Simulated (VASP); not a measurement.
# CuPtC6N6 (Fm-3m) in VASP: single point with PBE

Aim: the single point of CuPtC6N6 with PBE.

All numbers are computed with VASP 6.6.1; they aren't measurements. Logs are shortened: lines on timing, memory, paths and dates and some standing lists are left out, and cuts for length are marked.

**1. The cell of the first run**

Symmetry: Fm-3m, No. 225, cubic system. Conventional cell: a = 10.560 Å, b = 10.560 Å, c = 10.560 Å, α = 90.00°, β = 90.00°, γ = 90.00°. Within 2.8 Å of Cu (site symmetry m-3m) lie 6 C at 2.11 Å. Pt (site symmetry m-3m) has 6 N at 2.00 Å within 2.7 Å. C (site symmetry 4mm) has 1 N at 1.17 Å within 1.6 Å. Within 1.6 Å of N (site symmetry 4mm) lie 1 C at 1.17 Å.

**2. Single point, PBE, collinear spin**

Contents of INCAR:

```
SYSTEM = CuPtC6N6
PREC = Accurate ; ENCUT = 520
EDIFF = 1E-7 ; ISMEAR = 0
SIGMA = 0.1 ; LREAL = .False.
LASPH = .True. ; NELM = 150
ALGO = Normal ; ISIF = 2
LWAVE = .False. ; LCHARG = .False.
ISPIN = 2 ; MAGMOM = 1 0 0 0 0 0 0 0 0 0 0 0 0 0
LORBIT = 11 ; LMAXMIX = 4
GGA = PE ; NBANDS = 54
```

Contents of KPOINTS:

```
Automatic mesh
0
Gamma
  4 4 4
  0 0 0
```

Contents of POSCAR:

```
CuPtC6N6
1.0
    0.0000000000      5.2802466936      5.2802466936
    5.2802466936      0.0000000000      5.2802466936
    5.2802466936      5.2802466936      0.0000000000
Cu Pt C N
1 1 6 6
Direct
    0.0000000000      0.0000000000      0.0000000000
    0.5000000000      0.5000000000      0.5000000000
    0.8000444468      0.1999555532      0.1999555532
    0.1999555532      0.8000444468      0.1999555532
    0.1999555532      0.1999555532      0.8000444468
    0.1999555532      0.8000444468      0.8000444468
    0.8000444468      0.1999555532      0.8000444468
    0.8000444468      0.8000444468      0.1999555532
    0.6894599404      0.3105400596      0.3105400596
    0.3105400596      0.6894599404      0.3105400596
    0.3105400596      0.3105400596      0.6894599404
    0.3105400596      0.6894599404      0.6894599404
    0.6894599404      0.3105400596      0.6894599404
    0.6894599404      0.6894599404      0.3105400596
```

Potentials or basis: VASP PAW PBE potentials, release 64 (Cu, Pt, C, N).

The run is started by

```sh
$ cat potpaw_PBE.64/Cu/POTCAR potpaw_PBE.64/Pt/POTCAR potpaw_PBE.64/C/POTCAR potpaw_PBE.64/N/POTCAR > POTCAR
$ mpirun -np 1 vasp_std > vasp.out
```

OUTCAR:

```text
SYSTEM = CuPtC6N6
   PREC = Accurate
   ENCUT = 520
   EDIFF = 1E-7
   ISMEAR = 0
   LREAL = .False.
   LASPH = .True.
   NELM = 150
   ISIF = 2
   ISPIN = 2
   LORBIT = 11
   GGA = PE

 ion  position               nearest neighbor table
   1  0.000  0.000  0.000-   3 2.11   4 2.11   5 2.11   6 2.11   7 2.11   8 2.11
   2  0.500  0.500  0.500-   9 2.00  10 2.00  11 2.00  12 2.00  13 2.00  14 2.00
   3  0.800  0.200  0.200-   9 1.17   1 2.11
   4  0.200  0.800  0.200-  10 1.17   1 2.11
   5  0.200  0.200  0.800-  11 1.17   1 2.11
   6  0.200  0.800  0.800-  12 1.17   1 2.11
   7  0.800  0.200  0.800-  13 1.17   1 2.11
   8  0.800  0.800  0.200-  14 1.17   1 2.11
   9  0.689  0.311  0.311-   3 1.17   2 2.00
  10  0.311  0.689  0.311-   4 1.17   2 2.00
  11  0.311  0.311  0.689-   5 1.17   2 2.00
  12  0.311  0.689  0.689-   6 1.17   2 2.00
  13  0.689  0.311  0.689-   7 1.17   2 2.00
  14  0.689  0.689  0.311-   8 1.17   2 2.00

  LATTYP: Found a face centered cubic cell.
 ALAT       =    10.5604933872

  Lattice vectors:

 A1 = (   0.0000000000,   5.2802466936,   5.2802466936)
 A2 = (   5.2802466936,   0.0000000000,   5.2802466936)
 A3 = (   5.2802466936,   5.2802466936,   0.0000000000)

Analysis of symmetry for initial positions (statically):
=====================================================================
 Subroutine PRICEL returns:
 Original cell was already a primitive cell.

 Routine SETGRP: Setting up the symmetry group for a
 face centered cubic supercell.

 Subroutine GETGRP returns: Found 48 space group operations
 (whereof 48 operations were pure point group operations)
 out of a pool of 48 trial point group operations.

The static configuration has the point symmetry O_h .

Analysis of symmetry for dynamics (positions and initial velocities):
=====================================================================
 Subroutine PRICEL returns:
 Original cell was already a primitive cell.

 Routine SETGRP: Setting up the symmetry group for a
 face centered cubic supercell.

 Subroutine GETGRP returns: Found 48 space group operations
 (whereof 48 operations were pure point group operations)
 out of a pool of 48 trial point group operations.

The dynamic configuration has the point symmetry O_h .

Analysis of structural, dynamic, and magnetic symmetry:
=====================================================================
[... 587 lines left out ...]
     48       3.9455      0.00000
     49       3.9455      0.00000
 Fermi energy:        -0.7943402810

 spin component 2

 k-point     1 :       0.0000    0.0000    0.0000
  band No.  band energies     occupation
      1     -19.3793      1.00000
      2     -19.0362      1.00000
      3     -19.0362      1.00000
      4     -19.0145      1.00000
      5     -19.0145      1.00000
      6     -19.0145      1.00000
[... 405 lines left out ...]
     48       4.0360      0.00000
     49       4.0360      0.00000
 [bands above 49 left out]

------------------------ aborting loop because EDIFF is reached ----------------------------------------

  FORCE on cell =-STRESS in cart. coord.  units (eV):
  Direction    XX          YY          ZZ          XY          YZ          ZX
  --------------------------------------------------------------------------------------
  -------------------------------------------------------------------------------------
  Total        0.7712256      0.7712256      0.7712256      0.0000000      0.0000000     -0.0000000
  in kB        4.1966176      4.1966176      4.1966176      0.0000000      0.0000000     -0.0000000
  external PRESSURE =       4.1966176 kB  Pullay stress =       0.0000000 kB

 VOLUME and BASIS-vectors are now :
 -----------------------------------------------------------------------------
  energy-cutoff  :      520.00
  volume of cell :      294.44
      direct lattice vectors                 reciprocal lattice vectors
     0.000000000  5.280246694  5.280246694    -0.094692545  0.094692545  0.094692545
     5.280246694  0.000000000  5.280246694     0.094692545 -0.094692545  0.094692545
     5.280246694  5.280246694  0.000000000     0.094692545  0.094692545 -0.094692545

 POSITION                                       TOTAL-FORCE (eV/Angst)
 -----------------------------------------------------------------------------------
      0.00000      0.00000      0.00000         0.000000      0.000000      0.000000
      5.28025      5.28025      5.28025         0.000000      0.000000      0.000000
      2.11163      5.28025      5.28025        -0.360219      0.000000      0.000000
      5.28025      2.11163      5.28025         0.000000     -0.360219      0.000000
      5.28025      5.28025      2.11163         0.000000      0.000000     -0.360219
      8.44886      5.28025      5.28025         0.360219      0.000000      0.000000
      5.28025      8.44886      5.28025         0.000000      0.360219      0.000000
      5.28025      5.28025      8.44886         0.000000      0.000000      0.360219
      3.27946      5.28025      5.28025         0.395757      0.000000      0.000000
      5.28025      3.27946      5.28025         0.000000      0.395757      0.000000
      5.28025      5.28025      3.27946         0.000000      0.000000      0.395757
      7.28104      5.28025      5.28025        -0.395757      0.000000      0.000000
      5.28025      7.28104      5.28025         0.000000     -0.395757      0.000000
      5.28025      5.28025      7.28104         0.000000      0.000000     -0.395757
 -----------------------------------------------------------------------------------
    total drift:                                0.000000      0.000000      0.000000

  FREE ENERGIE OF THE ION-ELECTRON SYSTEM (eV)
  ---------------------------------------------------
  free  energy   TOTEN  =      -105.0280157485 eV

  energy  without entropy=     -105.0055441251  energy(sigma->0) =     -105.01677994

 total charge

# of ion       s       p       d       tot
------------------------------------------
    1        0.365   0.504   9.007   9.876
    2        0.673   1.030   7.834   9.537
    3        0.977   1.555   0.000   2.532
    4        0.977   1.555   0.000   2.532
    5        0.977   1.555   0.000   2.532
    6        0.977   1.555   0.000   2.532
    7        0.977   1.555   0.000   2.532
    8        0.977   1.555   0.000   2.532
    9        1.288   2.628   0.000   3.916
   10        1.288   2.628   0.000   3.916
   11        1.288   2.628   0.000   3.916
   12        1.288   2.628   0.000   3.916
   13        1.288   2.628   0.000   3.916
   14        1.288   2.628   0.000   3.916
--------------------------------------------------
tot         14.629  26.630  16.841  58.100

 magnetization (x)

# of ion       s       p       d       tot
------------------------------------------
    1       -0.004  -0.006   0.549   0.540
    2        0.002   0.005  -0.033  -0.025
    3        0.025   0.039   0.000   0.063
    4        0.025   0.039   0.000   0.063
    5        0.025   0.039   0.000   0.063
    6        0.025   0.039   0.000   0.063
    7        0.025   0.039   0.000   0.063
    8        0.025   0.039   0.000   0.063
    9        0.001  -0.006   0.000  -0.005
   10        0.001  -0.006   0.000  -0.005
   11        0.001  -0.006   0.000  -0.005
   12        0.001  -0.006   0.000  -0.005
   13        0.001  -0.006   0.000  -0.005
   14        0.001  -0.006   0.000  -0.005
--------------------------------------------------
tot          0.150   0.198   0.517   0.865
```

It took 9.6 min on 1 thread of Intel Xeon (Emerald Rapids), shared host; peak memory 0.68 GiB.

What came out:

```yaml
Free_energy: -105.0280 eV
Pressure: 0.4 GPa
Largest_force: 0.396 eV/Å
Band_gap_on_the_k_mesh: zero (filled and empty bands overlap)
Net_moment: 1.00 μB per cell
Site_moments: Cu +0.54; Pt -0.03; C +0.06; N -0.01 μB
Valence_electrons_inside_the_program's_atomic_spheres: Cu 9.88; Pt 9.54; C 2.53; N 3.92
```

Forces on the atoms (eV/Å):
```
Cu   0.000  0.000  0.000
Pt   0.000  0.000  0.000
C   -0.360  0.000  0.000
C    0.000 -0.360  0.000
C    0.000  0.000 -0.360
C    0.360  0.000  0.000
C    0.000  0.360  0.000
C    0.000  0.000  0.360
N    0.396  0.000  0.000
N    0.000  0.396  0.000
N    0.000  0.000  0.396
N   -0.396  0.000  0.000
N    0.000 -0.396  0.000
N    0.000  0.000 -0.396
```

Levels at points of the mesh, in eV from the Fermi level:
Spin up:
```csv
k point,band 35,band 36,band 37,band 38,band 39,band 40,band 41,band 42
"(0.00, 0.00, 0.00)",-2.69,-2.69,-0.90,-0.90,1.69,1.69,3.68,3.68
"(0.50, 0.00, 0.00)",-2.87,-2.77,-0.44,-0.44,1.37,1.37,3.13,3.40
"(0.50, 0.50, 0.00)",-2.73,-2.69,-0.90,-0.63,1.30,1.70,3.67,3.69
```
Spin down:
```
           k point  band 34  band 35  band 36  band 37  band 38  band 39  band 40  band 41
(0.00, 0.00, 0.00)    -2.50    -2.50    -2.50    -0.30    -0.30     1.77     1.77     3.76
(0.50, 0.00, 0.00)    -2.81    -2.81    -2.73     0.23     0.23     1.35     1.35     3.22
(0.50, 0.50, 0.00)    -2.71    -2.71    -2.51    -0.30     0.03     1.29     1.79     3.75
```

Caveat: spin-orbit coupling is left out, which moves the levels of the heavy elements; a cell with one magnetic atom can't hold antiferromagnetic order, which such compounds often take.
